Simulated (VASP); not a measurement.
# Ir (Pm-3m) in VASP: a series of runs

The runs below take Ir through relaxation of cell and atoms, single point, with LDA.

All numbers are computed with VASP 6.6.1; they aren't measurements. Logs are shortened: lines on timing, memory, paths and dates and some standing lists are left out, and cuts for length are marked.

### Step 1. The cell of the first run

It takes space group Pm-3m (No. 221, cubic). The conventional cell has a = 2.490 Å, b = 2.490 Å, c = 2.490 Å, α = 90.00°, β = 90.00°, γ = 90.00°. Ir (site symmetry m-3m) has 6 Ir at 2.49 Å within 3.3 Å.

This isn't the form of Ir at room conditions, which is fcc.

### Step 2. Relaxation of cell and atoms, LDA

Input file INCAR:

```
SYSTEM = Ir
  ALGO = Normal
  EDIFF = 1E-7
  EDIFFG = -0.01
  ENCUT = 500
  GGA_COMPAT = .False.
  IBRION = 2
  ISIF = 3
  ISMEAR = 1
  LASPH = .True.
  LCHARG = .False.
  LREAL = .False.
  LWAVE = .False.
  NELM = 120
  NELMIN = 4
  NSW = 50
  PREC = Accurate
  SIGMA = 0.05
```

Input file KPOINTS:

```
k-points
0
Gamma
  17 17 17
  0 0 0
```

Input file POSCAR:

```
Ir
1.0
    2.4900000000      0.0000000000      0.0000000000
    0.0000000000      2.4900000000      0.0000000000
    0.0000000000      0.0000000000      2.4900000000
Ir
1
Direct
    0.0000000000      0.0000000000      0.0000000000
```

Potentials or basis: VASP PAW LDA potentials, release 64 (Ir).

Command:

```
cat potpaw_LDA.64/Ir/POTCAR > POTCAR
mpirun -np 1 vasp_std > vasp.out
```

OUTCAR:

```text
SYSTEM = Ir
   EDIFF = 1E-7
   EDIFFG = -0.01
   ENCUT = 500
   IBRION = 2
   ISIF = 3
   ISMEAR = 1
   LASPH = .True.
   LREAL = .False.
   NELM = 120
   NELMIN = 4
   NSW = 50
   PREC = Accurate

 ion  position               nearest neighbor table
   1  0.000  0.000  0.000-

  LATTYP: Found a simple cubic cell.
 ALAT       =     2.4900000000

  Lattice vectors:

 A1 = (   2.4900000000,   0.0000000000,   0.0000000000)
 A2 = (   0.0000000000,   2.4900000000,   0.0000000000)
 A3 = (   0.0000000000,   0.0000000000,   2.4900000000)

Analysis of symmetry for initial positions (statically):
=====================================================================
 Subroutine PRICEL returns:
 Original cell was already a primitive cell.

 Routine SETGRP: Setting up the symmetry group for a
 simple cubic supercell.

 Subroutine GETGRP returns: Found 48 space group operations
 (whereof 48 operations were pure point group operations)
 out of a pool of 48 trial point group operations.

The static configuration has the point symmetry O_h .

Analysis of symmetry for dynamics (positions and initial velocities):
=====================================================================
 Subroutine PRICEL returns:
 Original cell was already a primitive cell.

 Routine SETGRP: Setting up the symmetry group for a
 simple cubic supercell.

 Subroutine GETGRP returns: Found 48 space group operations
 (whereof 48 operations were pure point group operations)
 out of a pool of 48 trial point group operations.

The dynamic configuration has the point symmetry O_h .

 Subroutine INISYM returns: Found 48 space group operations
 (whereof 48 operations are pure point group operations),
 and found     1 'primitive' translations

----------------------------------------------------------------------------------------

                                     Primitive cell

  volume of cell :      15.4382

  direct lattice vectors                    reciprocal lattice vectors
     2.490000000  0.000000000  0.000000000     0.401606426  0.000000000  0.000000000
     0.000000000  2.490000000  0.000000000     0.000000000  0.401606426  0.000000000
     0.000000000  0.000000000  2.490000000     0.000000000  0.000000000  0.401606426

  length of vectors
     2.490000000  2.490000000  2.490000000     0.401606426  0.401606426  0.401606426

  position of ions in fractional coordinates (direct lattice)
     0.000000000  0.000000000  0.000000000

  ion indices of the primitive-cell ions
   primitive index   ion index
                 1           1

----------------------------------------------------------------------------------------

 KPOINTS: k-points

Automatic generation of k-mesh.
 Grid dimensions read from file:
 generate k-points for:   17   17   17

 Generating k-lattice:

  Cartesian coordinates                     Fractional coordinates (reciprocal lattice)
     0.023623907  0.000000000  0.000000000     0.058823529  0.000000000  0.000000000
     0.000000000  0.023623907  0.000000000     0.000000000  0.058823529  0.000000000
     0.000000000  0.000000000  0.023623907     0.000000000  0.000000000  0.058823529

  Length of vectors
     0.023623907  0.023623907  0.023623907

  Shift w.r.t. Gamma in fractional coordinates (k-lattice)
     0.000000000  0.000000000  0.000000000

 Subroutine IBZKPT returns following result:
 ===========================================

 Found    165 irreducible k-points:

 Following reciprocal coordinates:
            Coordinates               Weight
  0.000000  0.000000  0.000000      1.000000
  0.058824  0.000000  0.000000      6.000000
  0.117647  0.000000  0.000000      6.000000
  0.176471  0.000000  0.000000      6.000000
  0.235294  0.000000  0.000000      6.000000
  0.294118  0.000000  0.000000      6.000000
[... 16 lines left out ...]
  0.411765  0.117647  0.000000     24.000000
  0.470588  0.117647  0.000000     24.000000
 [... further k-points ...]
   k-points           NKPTS =    165   k-points in BZ     NKDIM =    165   number of bands    NBANDS=      8
   number of dos      NEDOS =    301   number of ions     NIONS =      1
   total plane-waves  NPLWV =   5832
   dimension x,y,z NGX =    18 NGY =   18 NGZ =   18
   dimension x,y,z NGXF=    36 NGYF=   36 NGZF=   36
   ions per type =               1
   NGX,Y,Z   is equivalent  to a cutoff of  12.02, 12.02, 12.02 a.u.
   NGXF,Y,Z  is equivalent  to a cutoff of  24.04, 24.04, 24.04 a.u.
 SYSTEM =  Ir
   PREC   = accura    normal or accurate (medium, high low for compatibility)
   ISTART =      0    job   : 0-new  1-cont  2-samecut
   ICHARG =      2    charge: 1-file 2-atom 10-const
   ISPIN  =      1    spin polarized calculation?
   LNONCOLLINEAR =      F non collinear calculations
   LSORBIT =      F    spin-orbit coupling
   LASPH  =      T    aspherical Exc in radial PAW
   ENCUT  =  500.0 eV  36.75 Ry    6.06 a.u.   4.54  4.54  4.54*2*pi/ulx,y,z
   NELM   =    120;   NELMIN=  4; NELMDL= -5     # of ELM steps
   EDIFF  = 0.1E-06   stopping-criterion for ELM
   LREAL  =      F    real-space projection
   EDIFFG = -.1E-01   stopping-criterion for IOM
   NSW    =     50    number of steps for IOM
   IBRION =      2    ionic relax: 0-MD 1-quasi-New 2-CG
   NFREE  =      1    steps in history (QN), initial steepest desc. (CG)
   ISIF   =      3    stress and relaxation
   ISYM   =      2    0-nonsym 1-usesym 2-fastsym
   POTIM  = 0.5000    time-step for ionic-motion
   TEBEG  =    0.0;   TEEND  =   0.0 temperature during run
   PSTRESS=    0.0 pullay stress
   NELECT =       9.0000    total number of electrons
   NUPDOWN=      -1.0000    fix difference up-down
   EMIN   =  10.00;   EMAX   =-10.00  energy-range for DOS
   EFERMI =   0.00;   METHOD = LEGACY
   ISMEAR =     1;   SIGMA  =   0.05  broadening in eV -4-tet -1-fermi 0-gaus
   EFERMI_NEDOS =   21; number of points for ismear=-14 and -15
   IALGO  =     38    algorithm
   IMIX   =      4    mixing-type and parameters
     AMIX     =   0.40;   BMIX     =  1.00
     AMIX_MAG =   1.60;   BMIX_MAG =  1.00
  volume/ion in A,a.u.               =      15.44       104.18
  Fermi-wavevector in a.u.,A,eV,Ry     =   1.367591  2.584373 25.447056  1.870306
  Thomas-Fermi vector in A             =   2.493630
   LORBIT       =      0    0 simple, 1 ext, 2 COOP (PROOUT), +10 PAW based schemes
   GGA     = CA    functional components
   LHFCALC =     F    Hartree Fock is set to
   AEXX    =    0.0000 exact exchange contribution
   IVDW    =     0    specifies the selected vdW correction
   LEPSILON=     F    determine dielectric tensor
   LRPA    =     F    only Hartree local field effects (RPA)
 conjugate gradient relaxation of ions
 non-spin polarized calculation
 Methfessel and Paxton  Order N= 1 SIGMA  =   0.05
  energy-cutoff  :      500.00
  volume of cell :       15.44
 maximum number of plane-waves:       405
   NGX =  9   NGY =  9   NGZ =  9

--------------------------------------- Ionic step        1  -------------------------------------------

 number of electron       9.0000002 magnetization

 Free energy of the ion-electron system (eV)
  ---------------------------------------------------
  ext. energy  EPLUGINS =         0.00000000
  ---------------------------------------------------
  free energy    TOTEN  =        -9.21301956 eV

  energy without entropy =       -9.21296772  energy(sigma->0) =       -9.21300228

------------------------ aborting loop because EDIFF is reached ----------------------------------------

  FORCE on cell =-STRESS in cart. coord.  units (eV):
  Direction    XX          YY          ZZ          XY          YZ          ZX
  --------------------------------------------------------------------------------------
  -------------------------------------------------------------------------------------
  Total        1.4974127      1.4974127      1.4974127      0.0000000      0.0000000      0.0000000
  in kB      155.4010907    155.4010907    155.4010907      0.0000000      0.0000000      0.0000000
  external PRESSURE =     155.4010907 kB  Pullay stress =       0.0000000 kB

 VOLUME and BASIS-vectors are now :
 -----------------------------------------------------------------------------
  energy-cutoff  :      500.00
  volume of cell :       15.44
      direct lattice vectors                 reciprocal lattice vectors
     2.490000000  0.000000000  0.000000000     0.401606426  0.000000000  0.000000000
     0.000000000  2.490000000  0.000000000     0.000000000  0.401606426  0.000000000
     0.000000000  0.000000000  2.490000000     0.000000000  0.000000000  0.401606426
[... 71 lines left out ...]
 POSITION                                       TOTAL-FORCE (eV/Angst)
 -----------------------------------------------------------------------------------
      0.00000      0.00000      0.00000         0.000000      0.000000      0.000000
 -----------------------------------------------------------------------------------
    total drift:                               -0.000000      0.000000      0.000000

  FREE ENERGIE OF THE ION-ELECTRON SYSTEM (eV)
  ---------------------------------------------------
  free  energy   TOTEN  =        -9.2477016675 eV

  energy  without entropy=       -9.2476471429  energy(sigma->0) =       -9.24768349

--------------------------------------- Ionic step        4  -------------------------------------------

 number of electron       9.0000001 magnetization

 Free energy of the ion-electron system (eV)
  ---------------------------------------------------
  ext. energy  EPLUGINS =         0.00000000
  ---------------------------------------------------
  free energy    TOTEN  =        -9.24786556 eV

  energy without entropy =       -9.24780898  energy(sigma->0) =       -9.24784670

 E-fermi :   7.9709     XC(G=0): -13.2094

 val. band max:        7.9637696636   @ k =   0.1765   0.1176   0.1176
 cond. band min:       7.9720762720   @ k =   0.2353   0.1765   0.0000
 fundamental gap:      0.0083066084
 Fermi energy:         7.9708784463

 k-point     1 :       0.0000    0.0000    0.0000
  band No.  band energies     occupation
      1      -1.5237      2.00000
      2       1.6233      2.00000
      3       1.6233      2.00000
      4       9.4109      0.00000
      5       9.4109      0.00000
      6       9.4109      0.00000
      7      23.8547      0.00000
      8      23.8547      0.00000

 k-point     2 :       0.0588    0.0000    0.0000
  band No.  band energies     occupation
      1      -1.4111      2.00000
      2       1.6472      2.00000
      3       1.7348      2.00000
      4       9.2799      0.00000
      5       9.2799      0.00000
      6       9.4209      0.00000
      7      23.1227      0.00000
      8      24.0701      0.00000
[... 221 lines left out ...]
 k-point    23 :       0.4118    0.1176    0.0000
  band No.  band energies     occupation
      1       1.6824      2.00000
      2       2.7785      2.00000
      3       4.8467      2.00000
      4       6.6796      2.00000
      5       7.9611      1.32379
      6       9.2585      0.00000
      7      14.9759      0.00000
      8      25.0466      0.00000

 k-point    24 :       0.4706    0.1176    0.0000
  band No.  band energies     occupation
      1       1.8850      2.00000
      2       2.8706      2.00000
      3       4.7173      2.00000
      4       6.5217      2.00000
      5       8.5665     -0.00000
      6       9.2821      0.00000
      7      14.3655      0.00000
      8      24.8499      0.00000

 [... further k-points ...]

------------------------ aborting loop because EDIFF is reached ----------------------------------------

  FORCE on cell =-STRESS in cart. coord.  units (eV):
  Direction    XX          YY          ZZ          XY          YZ          ZX
  --------------------------------------------------------------------------------------
  -------------------------------------------------------------------------------------
  Total       -0.0084494     -0.0084494     -0.0084494     -0.0000000     -0.0000000      0.0000000
  in kB       -0.8358584     -0.8358584     -0.8358584     -0.0000000     -0.0000000      0.0000000
  external PRESSURE =      -0.8358584 kB  Pullay stress =       0.0000000 kB

 VOLUME and BASIS-vectors are now :
 -----------------------------------------------------------------------------
  energy-cutoff  :      500.00
  volume of cell :       16.20
      direct lattice vectors                 reciprocal lattice vectors
     2.530080701  0.000000000  0.000000000     0.395244310 -0.000000000 -0.000000000
     0.000000000  2.530080701 -0.000000000    -0.000000000  0.395244310  0.000000000
     0.000000000  0.000000000  2.530080701    -0.000000000  0.000000000  0.395244310

 POSITION                                       TOTAL-FORCE (eV/Angst)
 -----------------------------------------------------------------------------------
      0.00000      0.00000      0.00000         0.000000      0.000000      0.000000
 -----------------------------------------------------------------------------------
    total drift:                                0.000000      0.000000      0.000000

  FREE ENERGIE OF THE ION-ELECTRON SYSTEM (eV)
  ---------------------------------------------------
  free  energy   TOTEN  =        -9.2478655564 eV

  energy  without entropy=       -9.2478089811  energy(sigma->0) =       -9.24784670

 reached required accuracy - stopping structural energy minimisation
```

Wall time 34 s (1 thread of Intel Xeon 8481C, shared host); peak memory 0.14 GiB.

Results:

| Quantity | Value |
| --- | --- |
| Free energy | -9.2479 eV |
| Relaxed volume | 16.20 Å³/atom |
| Relaxed cell | a = 2.530 Å, b = 2.530 Å, c = 2.530 Å, α = 90.00°, β = 90.00°, γ = 90.00° |
| Space group after relaxing (to 0.1 Å) | Pm-3m (No. 221) |
| Energy gained by relaxing | 34.8 meV/atom |
| Ionic steps | 4 |
| Pressure after relaxing | -0.1 GPa |
| Band gap on the k mesh | zero (an odd number of electrons rules out a gap without spin polarisation) |

Step by step:
```csv
step,energy change (eV),largest force (eV/Å),pressure (GPa),volume (Å³)
1,0.0000,0.0000,15.54,15.44
2,0.2916,0.0000,-31.19,19.03
3,-0.0347,0.0000,-0.96,16.25
4,-0.0348,0.0000,-0.08,16.20
```

Final structure:
```
Ir
1.0
     2.53008    0.00000    0.00000
     0.00000    2.53008    0.00000
     0.00000    0.00000    2.53008
Ir
1
Direct
  0.00000 0.00000 0.00000
```

Caveat: spin-orbit coupling is left out, which moves the levels of the heavy elements.

### Step 3. Single point, LDA

This run uses another cell than the first one, of 15.18 Å³/atom.

Input file INCAR:

```
SYSTEM = Ir
PREC = Accurate
ENCUT = 500
EDIFF = 1E-6
ISMEAR = 1
SIGMA = 0.05
LREAL = .False.
LASPH = .True.
NELM = 120
ALGO = Normal
ISIF = 2
LWAVE = .False.
LCHARG = .False.
GGA = CA
NBANDS = 10
GGA_COMPAT = .False.
```

Input file KPOINTS:

```
regular mesh
0
Gamma
  17 17 17
  0 0 0
```

Input file POSCAR:

```
Ir
1.0
    2.4762363789      0.0000000000      0.0000000000
    0.0000000000      2.4762363789      0.0000000000
    0.0000000000      0.0000000000      2.4762363789
Ir
1
Direct
    0.0000000000      0.0000000000      0.0000000000
```

Potentials or basis: VASP PAW LDA potentials, release 64 (Ir).

Command:

```
cat potpaw_LDA.64/Ir/POTCAR > POTCAR
mpirun -np 1 vasp_std > vasp.out
```

Wall time 12 s (1 thread of Intel Xeon 8481C, shared host); peak memory 0.13 GiB.

The run converged. Its results:

- Free energy: -9.1832 eV
- Pressure: 21.9 GPa
- Band gap on the k mesh: zero (an odd number of electrons rules out a gap without spin polarisation)

Levels at points of the mesh, in eV from the Fermi level:
| k point | band 1 | band 2 | band 3 | band 4 | band 5 | band 6 | band 7 | band 8 | band 9 | band 10 |
| --- | --- | --- | --- | --- | --- | --- | --- | --- | --- | --- |
| (0.00, 0.00, 0.00) | -10.10 | -6.95 | -6.95 | 1.61 | 1.61 | 1.61 | 16.32 | 16.32 | 16.32 | 22.92 |

Caveat: the cell stands under pressure; spin-orbit coupling is left out, which moves the levels of the heavy elements.
